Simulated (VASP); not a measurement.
# Au (Im-3m) in VASP: a series of runs

Au is run at these levels: LDA; tasks: single point, relaxation of cell and atoms.

Everything below comes from runs of VASP 6.6.1. Logs are shortened: lines on timing, memory, paths and dates and some standing lists are left out, and cuts for length are marked.

## Step 1: The cell of the first run

The structure is cubic, space group Im-3m (No. 229). The conventional cell has a = 3.213 Å, b = 3.213 Å, c = 3.213 Å, α = 90.00°, β = 90.00°, γ = 90.00°. Au (site symmetry m-3m) has 14 Au at 2.78 to 3.21 Å within 3.7 Å.

This isn't the form of Au at room conditions, which is fcc.

## Step 2: Single point, LDA

INCAR

```
ALGO     = Normal         # electronic algorithm
EDIFF    = 1E-6           # SCF threshold, eV
ENCUT    = 500            # plane-wave cutoff, eV
GGA_COMPAT= False        
ISIF     = 2              # what is computed and relaxed
ISMEAR   = 0              # smearing method
LASPH    = True           # aspherical terms in the spheres
LCHARG   = False          # write CHGCAR
LREAL    = False          # projectors in reciprocal space
LWAVE    = False          # write WAVECAR
NBANDS   = 12             # bands
NELM     = 120            # most SCF steps
PREC     = Accurate       # precision mode
SIGMA    = 0.1            # smearing width, eV
```

KPOINTS

```
k-points
0
Gamma
  8 8 8
```

POSCAR

```
Au
1.0
   -1.6066953718      1.6066953718      1.6066953718
    1.6066953718     -1.6066953718      1.6066953718
    1.6066953718      1.6066953718     -1.6066953718
Au
1
Direct
    0.0000000000      0.0000000000      0.0000000000
```

Potentials or basis: VASP PAW LDA potentials, release 64 (Au).

The run is started by

```
cat potpaw_LDA.64/Au/POTCAR > POTCAR
mpirun -np 1 vasp_std > vasp.out
```

OUTCAR:

```text
EDIFF = 1E-6
   ENCUT = 500
   ISIF = 2
   ISMEAR = 0
   LASPH = True
   LREAL = False
   NELM = 120
   PREC = Accurate

 ion  position               nearest neighbor table
   1  0.000  0.000  0.000-

  LATTYP: Found a body centered cubic cell.
 ALAT       =     3.2133907436

  Lattice vectors:

 A1 = (  -1.6066953718,   1.6066953718,   1.6066953718)
 A2 = (   1.6066953718,  -1.6066953718,   1.6066953718)
 A3 = (   1.6066953718,   1.6066953718,  -1.6066953718)

Analysis of symmetry for initial positions (statically):
=====================================================================
 Subroutine PRICEL returns:
 Original cell was already a primitive cell.

 Routine SETGRP: Setting up the symmetry group for a
 body centered cubic supercell.

 Subroutine GETGRP returns: Found 48 space group operations
 (whereof 48 operations were pure point group operations)
 out of a pool of 48 trial point group operations.

The static configuration has the point symmetry O_h .

Analysis of symmetry for dynamics (positions and initial velocities):
=====================================================================
 Subroutine PRICEL returns:
 Original cell was already a primitive cell.

 Routine SETGRP: Setting up the symmetry group for a
 body centered cubic supercell.

 Subroutine GETGRP returns: Found 48 space group operations
 (whereof 48 operations were pure point group operations)
 out of a pool of 48 trial point group operations.

The dynamic configuration has the point symmetry O_h .

 Subroutine INISYM returns: Found 48 space group operations
 (whereof 48 operations are pure point group operations),
 and found     1 'primitive' translations

----------------------------------------------------------------------------------------

                                     Primitive cell

  volume of cell :      16.5905

  direct lattice vectors                    reciprocal lattice vectors
    -1.606695372  1.606695372  1.606695372     0.000000000  0.311197760  0.311197760
     1.606695372 -1.606695372  1.606695372     0.311197760  0.000000000  0.311197760
     1.606695372  1.606695372 -1.606695372     0.311197760  0.311197760  0.000000000

  length of vectors
     2.782878016  2.782878016  2.782878016     0.440100092  0.440100092  0.440100092

[... 76 lines left out ...]
   ENCUT  =  500.0 eV  36.75 Ry    6.06 a.u.   5.07  5.07  5.07*2*pi/ulx,y,z
   NELM   =    120;   NELMIN=  2; NELMDL= -5     # of ELM steps
   EDIFF  = 0.1E-05   stopping-criterion for ELM
   LREAL  =      F    real-space projection
   EDIFFG = 0.1E-04   stopping-criterion for IOM
   NSW    =      0    number of steps for IOM
   IBRION =     -1    ionic relax: 0-MD 1-quasi-New 2-CG
   NFREE  =      0    steps in history (QN), initial steepest desc. (CG)
   ISIF   =      2    stress and relaxation
   ISYM   =      2    0-nonsym 1-usesym 2-fastsym
   POTIM  = 0.5000    time-step for ionic-motion
   TEBEG  =    0.0;   TEEND  =   0.0 temperature during run
   PSTRESS=    0.0 pullay stress
   NELECT =      11.0000    total number of electrons
   NUPDOWN=      -1.0000    fix difference up-down
   EMIN   =  10.00;   EMAX   =-10.00  energy-range for DOS
   EFERMI =   0.00;   METHOD = LEGACY
   ISMEAR =     0;   SIGMA  =   0.10  broadening in eV -4-tet -1-fermi 0-gaus
   EFERMI_NEDOS =   21; number of points for ismear=-14 and -15
   IALGO  =     38    algorithm
   IMIX   =      4    mixing-type and parameters
     AMIX     =   0.40;   BMIX     =  1.00
     AMIX_MAG =   1.60;   BMIX_MAG =  1.00
  volume/ion in A,a.u.               =      16.59       111.96
  Fermi-wavevector in a.u.,A,eV,Ry     =   1.427531  2.697642 27.726558  2.037844
  Thomas-Fermi vector in A             =   2.547690
   LORBIT       =      0    0 simple, 1 ext, 2 COOP (PROOUT), +10 PAW based schemes
   GGA     = CA    functional components
   LHFCALC =     F    Hartree Fock is set to
   AEXX    =    0.0000 exact exchange contribution
   IVDW    =     0    specifies the selected vdW correction
   LEPSILON=     F    determine dielectric tensor
   LRPA    =     F    only Hartree local field effects (RPA)
 non-spin polarized calculation
 Gauss-broadening in eV      SIGMA  =   0.10
  energy-cutoff  :      500.00
  volume of cell :       16.59
 maximum number of plane-waves:       429
   NGX = 11   NGY = 11   NGZ = 11

 number of electron      11.0000004 magnetization

 Free energy of the ion-electron system (eV)
  ---------------------------------------------------
  ext. energy  EPLUGINS =         0.00000000
  ---------------------------------------------------
  free energy    TOTEN  =        -4.38847112 eV

  energy without entropy =       -4.38191181  energy(sigma->0) =       -4.38519147

 E-fermi :   9.9675     XC(G=0): -13.1450

 val. band max:        9.5668918125   @ k =  -0.3750   0.3750   0.2500
 cond. band min:       9.9740707153   @ k =   0.3750   0.1250   0.0000
 fundamental gap:      0.4071789028
 Fermi energy:         9.9674956645

 k-point     1 :       0.0000    0.0000    0.0000
  band No.  band energies     occupation
      1      -0.4433      2.00000
      2       4.6767      2.00000
      3       4.6767      2.00000
      4       4.6767      2.00000
      5       6.7335      2.00000
      6       6.7335      2.00000
      7      26.2210      0.00000
      8      26.2210      0.00000
      9      26.2210      0.00000
     10      34.4633      0.00000
     11      34.4633      0.00000
     12      34.4633      0.00000
[... 331 lines left out ...]
 k-point    24 :      -0.3750    0.3750    0.2500
  band No.  band energies     occupation
      1       3.4617      2.00000
      2       3.9188      2.00000
      3       5.3523      2.00000
      4       5.9106      2.00000
      5       7.3863      2.00000
      6       9.5669      2.00000
      7      18.3130      0.00000
      8      21.1980      0.00000
      9      23.5756      0.00000
     10      26.6600      0.00000
     11      32.7714      0.00000
     12      35.2846      0.00000

 [... further k-points ...]
[... 5 lines left out ...]
  --------------------------------------------------------------------------------------
  -------------------------------------------------------------------------------------
  Total        0.0476978      0.0476978      0.0476978      0.0000000     -0.0000000      0.0000000
  in kB        4.6062550      4.6062550      4.6062550      0.0000000     -0.0000000      0.0000000
  external PRESSURE =       4.6062550 kB  Pullay stress =       0.0000000 kB

 VOLUME and BASIS-vectors are now :
 -----------------------------------------------------------------------------
  energy-cutoff  :      500.00
  volume of cell :       16.59
      direct lattice vectors                 reciprocal lattice vectors
    -1.606695372  1.606695372  1.606695372     0.000000000  0.311197760  0.311197760
     1.606695372 -1.606695372  1.606695372     0.311197760  0.000000000  0.311197760
     1.606695372  1.606695372 -1.606695372     0.311197760  0.311197760  0.000000000

 POSITION                                       TOTAL-FORCE (eV/Angst)
 -----------------------------------------------------------------------------------
      0.00000      0.00000      0.00000         0.000000      0.000000     -0.000000
 -----------------------------------------------------------------------------------
    total drift:                                0.000000     -0.000000      0.000000

  FREE ENERGIE OF THE ION-ELECTRON SYSTEM (eV)
  ---------------------------------------------------
  free  energy   TOTEN  =        -4.3884711239 eV

  energy  without entropy=       -4.3819118146  energy(sigma->0) =       -4.38519147
```

Run time: 4.7 s. Hardware: 1 thread of Intel Xeon 8481C, shared host; peak memory 0.12 GiB.

Results:

- Free energy: -4.3885 eV
- Pressure: 0.5 GPa
- Band gap on the k mesh: zero (an odd number of electrons rules out a gap without spin polarisation)

Levels at points of the mesh, in eV from the Fermi level:
| k point | band 1 | band 2 | band 3 | band 4 | band 5 | band 6 | band 7 | band 8 | band 9 | band 10 |
| --- | --- | --- | --- | --- | --- | --- | --- | --- | --- | --- |
| (0.00, 0.00, 0.00) | -10.41 | -5.29 | -5.29 | -5.29 | -3.23 | -3.23 | 16.25 | 16.25 | 16.25 | 24.50 |
| (0.50, 0.00, 0.00) | -7.77 | -6.44 | -3.39 | -3.01 | -1.61 | -1.02 | 3.49 | 12.13 | 13.79 | 22.09 |
| (0.50, 0.50, 0.50) | -7.34 | -7.34 | -2.02 | -2.02 | -2.02 | 6.04 | 6.04 | 6.04 | 9.80 | 16.17 |

Caveat: spin-orbit coupling is left out, which moves the levels of the heavy elements.

(Continued in part 2 of 2.)

The gap in the log of VASP goes by the Fermi energy; the results here count the filled bands.